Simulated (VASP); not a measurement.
# GaP in VASP: notebook

Runs on GaP. Level: LDA. Tasks: single point.

Program: VASP 6.6.1. These are calculated values, not measurements. Logs are shortened: lines on timing, memory, paths and dates and some standing lists are left out, and cuts for length are marked.

### Step 1. The cell of the first run

The cell holds a slab with vacuum, 2 atoms: a = 3.881 Å, b = 3.881 Å, c = 28.000 Å, α = 90.00°, β = 90.00°, γ = 120.00°.

### Step 2. Single point, LDA

INCAR reads:

```
SYSTEM = GaP
PREC = Accurate ; ENCUT = 400
EDIFF = 1E-6 ; ISMEAR = 0
SIGMA = 0.02 ; LREAL = .FALSE.
LASPH = .TRUE. ; NELM = 120
ALGO = Normal ; ISIF = 2
LWAVE = .FALSE. ; LCHARG = .FALSE.
LDIPOL = .TRUE. ; IDIPOL = 3
DIPOL = 0.5 0.5 0.500 ; GGA = CA
NBANDS = 16 ; GGA_COMPAT = .FALSE.
NELMDL = -8
```

KPOINTS reads:

```
Automatic mesh
0
G
  9 9 1
  0 0 0
```

POSCAR reads:

```
GaP
1.0
    3.8810000000      0.0000000000      0.0000000000
   -1.9405000000      3.3610445921      0.0000000000
    0.0000000000      0.0000000000     28.0000000000
Ga P
1 1
Direct
    0.3333333333      0.6666666667      0.5000000000
    0.6666666667      0.3333333333      0.5000000000
```

Potentials or basis: VASP PAW LDA potentials, release 64 (Ga_d, P).

Launch:

```bash
> cat potpaw_LDA.64/Ga_d/POTCAR potpaw_LDA.64/P/POTCAR > POTCAR
> mpirun -np 1 vasp_std > vasp.out
```

OUTCAR:

```text
SYSTEM = GaP
   PREC = Accurate
   ENCUT = 400
   EDIFF = 1E-6
   ISMEAR = 0
   LREAL = .FALSE.
   LASPH = .TRUE.
   NELM = 120
   ISIF = 2
   GGA = CA
   NELMDL = -8

 ion  position               nearest neighbor table
   1  0.333  0.667  0.500-   2 2.24   2 2.24   2 2.24
   2  0.667  0.333  0.500-   1 2.24   1 2.24   1 2.24

  LATTYP: Found a hexagonal cell.
 ALAT       =     3.8810000000
 C/A-ratio  =     7.2146354032

  Lattice vectors:

 A1 = (   3.8810000000,   0.0000000000,   0.0000000000)
 A2 = (  -1.9405000000,   3.3610445921,   0.0000000000)
 A3 = (   0.0000000000,   0.0000000000,  28.0000000000)

Analysis of symmetry for initial positions (statically):
=====================================================================
 Subroutine PRICEL returns:
 Original cell was already a primitive cell.

 Routine SETGRP: Setting up the symmetry group for a
 hexagonal supercell.

 Subroutine GETGRP returns: Found 12 space group operations
 (whereof 12 operations were pure point group operations)
 out of a pool of 24 trial point group operations.

The static configuration has the point symmetry D_3h.

Analysis of symmetry for dynamics (positions and initial velocities):
=====================================================================
 Subroutine PRICEL returns:
 Original cell was already a primitive cell.

 Routine SETGRP: Setting up the symmetry group for a
 hexagonal supercell.

 Subroutine GETGRP returns: Found 12 space group operations
 (whereof 12 operations were pure point group operations)
 out of a pool of 24 trial point group operations.

The dynamic configuration has the point symmetry D_3h.

 Subroutine INISYM returns: Found 12 space group operations
 (whereof 12 operations are pure point group operations),
 and found     1 'primitive' translations

----------------------------------------------------------------------------------------

                                     Primitive cell

  volume of cell :     365.2380

  direct lattice vectors                    reciprocal lattice vectors
     3.881000000  0.000000000  0.000000000     0.257665550  0.148763275  0.000000000
    -1.940500000  3.361044592  0.000000000     0.000000000  0.297526549  0.000000000
     0.000000000  0.000000000 28.000000000     0.000000000  0.000000000  0.035714286

  length of vectors
     3.881000000  3.881000000 28.000000000     0.297526549  0.297526549  0.035714286

  position of ions in fractional coordinates (direct lattice)
     0.333333333  0.666666667  0.500000000
     0.666666667  0.333333333  0.500000000

  ion indices of the primitive-cell ions
   primitive index   ion index
                 1           1
                 2           2

----------------------------------------------------------------------------------------

 KPOINTS: Automatic mesh

Automatic generation of k-mesh.
 Grid dimensions read from file:
 generate k-points for:    9    9    1

 Generating k-lattice:

  Cartesian coordinates                     Fractional coordinates (reciprocal lattice)
     0.028629506  0.016529253  0.000000000     0.111111111  0.000000000  0.000000000
     0.000000000  0.033058505  0.000000000     0.000000000  0.111111111  0.000000000
     0.000000000  0.000000000  0.035714286     0.000000000  0.000000000  1.000000000

  Length of vectors
     0.033058505  0.033058505  0.035714286

  Shift w.r.t. Gamma in fractional coordinates (k-lattice)
     0.000000000  0.000000000  0.000000000

 Subroutine IBZKPT returns following result:
 ===========================================

 Found     12 irreducible k-points:

 Following reciprocal coordinates:
            Coordinates               Weight
  0.000000  0.000000  0.000000      1.000000
  0.111111  0.000000  0.000000      6.000000
  0.222222  0.000000  0.000000      6.000000
  0.333333  0.000000  0.000000      6.000000
  0.444444  0.000000  0.000000      6.000000
  0.111111  0.111111  0.000000      6.000000
  0.222222  0.111111  0.000000     12.000000
  0.333333  0.111111  0.000000     12.000000
  0.444444  0.111111  0.000000      6.000000
  0.222222  0.222222  0.000000      6.000000
  0.333333  0.222222  0.000000     12.000000
  0.333333  0.333333  0.000000      2.000000
   k-points           NKPTS =     12   k-points in BZ     NKDIM =     12   number of bands    NBANDS=     16
   number of dos      NEDOS =    301   number of ions     NIONS =      2
   total plane-waves  NPLWV = 150528
   dimension x,y,z NGX =    28 NGY =   28 NGZ =  192
   dimension x,y,z NGXF=    56 NGYF=   56 NGZF=  384
   ions per type =               1   1
   NGX,Y,Z   is equivalent  to a cutoff of  11.99, 11.99, 11.40 a.u.
   NGXF,Y,Z  is equivalent  to a cutoff of  23.99, 23.99, 22.80 a.u.
 SYSTEM =  GaP
   PREC   = accura    normal or accurate (medium, high low for compatibility)
   ISTART =      0    job   : 0-new  1-cont  2-samecut
   ICHARG =      2    charge: 1-file 2-atom 10-const
   ISPIN  =      1    spin polarized calculation?
   LNONCOLLINEAR =      F non collinear calculations
   LSORBIT =      F    spin-orbit coupling
   LASPH  =      T    aspherical Exc in radial PAW
   ENCUT  =  400.0 eV  29.40 Ry    5.42 a.u.   6.33  6.33 45.66*2*pi/ulx,y,z
   NELM   =    120;   NELMIN=  2; NELMDL= -8     # of ELM steps
   EDIFF  = 0.1E-05   stopping-criterion for ELM
   LREAL  =      F    real-space projection
   EDIFFG = 0.1E-04   stopping-criterion for IOM
   NSW    =      0    number of steps for IOM
   IBRION =     -1    ionic relax: 0-MD 1-quasi-New 2-CG
   NFREE  =      0    steps in history (QN), initial steepest desc. (CG)
   ISIF   =      2    stress and relaxation
   ISYM   =      2    0-nonsym 1-usesym 2-fastsym
   POTIM  = 0.5000    time-step for ionic-motion
   TEBEG  =    0.0;   TEEND  =   0.0 temperature during run
   PSTRESS=    0.0 pullay stress
   NELECT =      18.0000    total number of electrons
   NUPDOWN=      -1.0000    fix difference up-down
   EMIN   =  10.00;   EMAX   =-10.00  energy-range for DOS
   EFERMI =   0.00;   METHOD = LEGACY
   ISMEAR =     0;   SIGMA  =   0.02  broadening in eV -4-tet -1-fermi 0-gaus
   EFERMI_NEDOS =   21; number of points for ismear=-14 and -15
   IALGO  =     38    algorithm
   IMIX   =      4    mixing-type and parameters
     AMIX     =   0.40;   BMIX     =  1.00
     AMIX_MAG =   1.60;   BMIX_MAG =  1.00
  volume/ion in A,a.u.               =     182.62      1232.37
  Fermi-wavevector in a.u.,A,eV,Ry     =   0.600215  1.134242  4.901612  0.360258
  Thomas-Fermi vector in A             =   1.651990
   LORBIT       =      0    0 simple, 1 ext, 2 COOP (PROOUT), +10 PAW based schemes
   GGA     = CA    functional components
   LHFCALC =     F    Hartree Fock is set to
   AEXX    =    0.0000 exact exchange contribution
   IVDW    =     0    specifies the selected vdW correction
   LEPSILON=     F    determine dielectric tensor
   LRPA    =     F    only Hartree local field effects (RPA)
 non-spin polarized calculation
 Gauss-broadening in eV      SIGMA  =   0.02
  energy-cutoff  :      400.00
  volume of cell :      365.24
 maximum number of plane-waves:      6657
 NGX is ok and might be reduce to    28
   NGX = 13   NGY = 13   NGZ = 91

 number of electron      17.9999998 magnetization

 dipolmoment           0.000000      0.000000      0.000000 electrons x Angstroem

 Free energy of the ion-electron system (eV)
  ---------------------------------------------------
  ext. energy  EPLUGINS =         0.00000000
  ---------------------------------------------------
  free energy    TOTEN  =        -9.29244062 eV

  energy without entropy =       -9.29244062  energy(sigma->0) =       -9.29244062

 E-fermi :  -4.3548     XC(G=0):  -1.6043

 val. band max:       -4.4591723269   @ k =   0.3333   0.3333   0.0000
 cond. band min:      -3.1718671839   @ k =   0.0000   0.0000   0.0000
 fundamental gap:      1.2873051430
 Fermi energy:        -4.3547917270

 k-point     1 :       0.0000    0.0000    0.0000
  band No.  band energies     occupation
      1     -19.4276      2.00000
      2     -19.3048      2.00000
      3     -19.3048      2.00000
      4     -19.2141      2.00000
      5     -19.2141      2.00000
      6     -15.7726      2.00000
[... 8 lines left out ...]
     15       1.1179      0.00000
     16       1.4613      0.00000

 k-point     2 :       0.1111    0.0000    0.0000
  band No.  band energies     occupation
      1     -19.4205      2.00000
      2     -19.3055      2.00000
      3     -19.2977      2.00000
      4     -19.2166      2.00000
      5     -19.2146      2.00000
      6     -15.6474      2.00000
[... 8 lines left out ...]
     15       1.2824      0.00000
     16       1.5528      0.00000

 k-point     3 :       0.2222    0.0000    0.0000
  band No.  band energies     occupation
      1     -19.4069      2.00000
      2     -19.3038      2.00000
      3     -19.2799      2.00000
      4     -19.2229      2.00000
      5     -19.2160      2.00000
      6     -15.2789      2.00000
[... 8 lines left out ...]
     15       1.7773      0.00000
     16       1.9296      0.00000

 k-point     4 :       0.3333    0.0000    0.0000
  band No.  band energies     occupation
      1     -19.4001      2.00000
      2     -19.2953      2.00000
      3     -19.2593      2.00000
      4     -19.2300      2.00000
      5     -19.2175      2.00000
      6     -14.7115      2.00000
[... 8 lines left out ...]
     15       2.9960      0.00000
     16       2.9984      0.00000
[... 96 lines left out ...]
 k-point    10 :       0.2222    0.2222    0.0000
  band No.  band energies     occupation
      1     -19.3844      2.00000
      2     -19.3026      2.00000
      3     -19.2535      2.00000
      4     -19.2308      2.00000
      5     -19.2205      2.00000
      6     -14.3939      2.00000
[... 8 lines left out ...]
     15       3.0737      0.00000
     16       3.0869      0.00000

 k-point    11 :       0.3333    0.2222    0.0000
  band No.  band energies     occupation
      1     -19.3758      2.00000
      2     -19.2988      2.00000
      3     -19.2497      2.00000
      4     -19.2328      2.00000
      5     -19.2229      2.00000
      6     -13.8851      2.00000
[... 8 lines left out ...]
     15       4.0651      0.00000
     16       4.2250      0.00000

 k-point    12 :       0.3333    0.3333    0.0000
  band No.  band energies     occupation
      1     -19.3652      2.00000
      2     -19.3025      2.00000
      3     -19.2512      2.00000
      4     -19.2319      2.00000
      5     -19.2252      2.00000
      6     -13.6694      2.00000
[... 8 lines left out ...]
     15       3.8315      0.00000
     16       4.3372      0.00000

------------------------ aborting loop because EDIFF is reached ----------------------------------------

 vacuum level on the upper side and lower side of the slab       (xc-potential included)        -0.008        -0.008

  FORCE on cell =-STRESS in cart. coord.  units (eV):
  Direction    XX          YY          ZZ          XY          YZ          ZX
  --------------------------------------------------------------------------------------
  -------------------------------------------------------------------------------------
  Total       -0.8267393     -0.8267393     -0.0558552      0.0000000      0.0000000     -0.0000000
  in kB       -3.6266296     -3.6266296     -0.2450182      0.0000000      0.0000000     -0.0000000
  external PRESSURE =      -2.4994258 kB  Pullay stress =       0.0000000 kB

 VOLUME and BASIS-vectors are now :
 -----------------------------------------------------------------------------
  energy-cutoff  :      400.00
  volume of cell :      365.24
      direct lattice vectors                 reciprocal lattice vectors
     3.881000000  0.000000000  0.000000000     0.257665550  0.148763275  0.000000000
    -1.940500000  3.361044592  0.000000000     0.000000000  0.297526549  0.000000000
     0.000000000  0.000000000 28.000000000     0.000000000  0.000000000  0.035714286

 POSITION                                       TOTAL-FORCE (eV/Angst)
 -----------------------------------------------------------------------------------
     -0.00000      2.24070     14.00000         0.000000     -0.000000      0.000000
      1.94050      1.12035     14.00000        -0.000000      0.000000      0.000000
 -----------------------------------------------------------------------------------
    total drift:                                0.000003     -0.000002     -0.000000

  FREE ENERGIE OF THE ION-ELECTRON SYSTEM (eV)
  ---------------------------------------------------
  free  energy   TOTEN  =        -9.2924406152 eV

  energy  without entropy=       -9.2924406152  energy(sigma->0) =       -9.29244062

 vacuum level on the upper side and lower side of the slab         1.080         1.080
```

Run time: 80 s. Hardware: 1 thread of Intel Xeon 8481C, shared host; peak memory 0.31 GiB.

What came out:

```yaml
Free_energy: -9.2924 eV
Band_gap_on_the_k_mesh: 1.29 eV (least direct gap 2.10 eV)
```

### Step 3. Single point, LDA

This run uses another cell than the first one.

INCAR reads:

```
SYSTEM = GaP
ALGO = Normal ; DIPOL = 0.5 0.5 0.500
EDIFF = 1E-6 ; ENCUT = 400
GGA_COMPAT = .False. ; IDIPOL = 3
ISIF = 2 ; ISMEAR = 0
LASPH = .True. ; LCHARG = .False.
LDIPOL = .True. ; LREAL = .False.
LWAVE = .False. ; NBANDS = 16
NELM = 120 ; NELMDL = -8
PREC = Accurate ; SIGMA = 0.02
```

KPOINTS reads:

```
k-points
0
Gamma
  9 9 1
  0 0 0
```

POSCAR reads:

```
GaP
1.0
    3.7830000000      0.0000000000      0.0000000000
   -1.8915000000      3.2761741025      0.0000000000
    0.0000000000      0.0000000000     28.0000000000
Ga P
1 1
Direct
    0.3333333333      0.6666666667      0.5000000000
    0.6666666667      0.3333333333      0.5000000000
```

Potentials or basis: VASP PAW LDA potentials, release 64 (Ga_d, P).

Launch:

```bash
> cat potpaw_LDA.64/Ga_d/POTCAR potpaw_LDA.64/P/POTCAR > POTCAR
> mpirun -np 1 vasp_std > vasp.out
```

Wall time 87 s (1 thread of Intel Xeon (Emerald Rapids), shared host); peak memory 0.3 GiB.

Results (log left out):

```yaml
Free_energy: -9.2719 eV
Band_gap_on_the_k_mesh: 1.99 eV (least direct gap 2.27 eV)
```

Levels at points of the mesh, in eV from the valence-band top:
```csv
k point,band 7,band 8,band 9,band 10,band 11,band 12
"(0.00, 0.00, 0.00)",-2.50,-0.70,-0.70,1.99,4.24,4.69
```
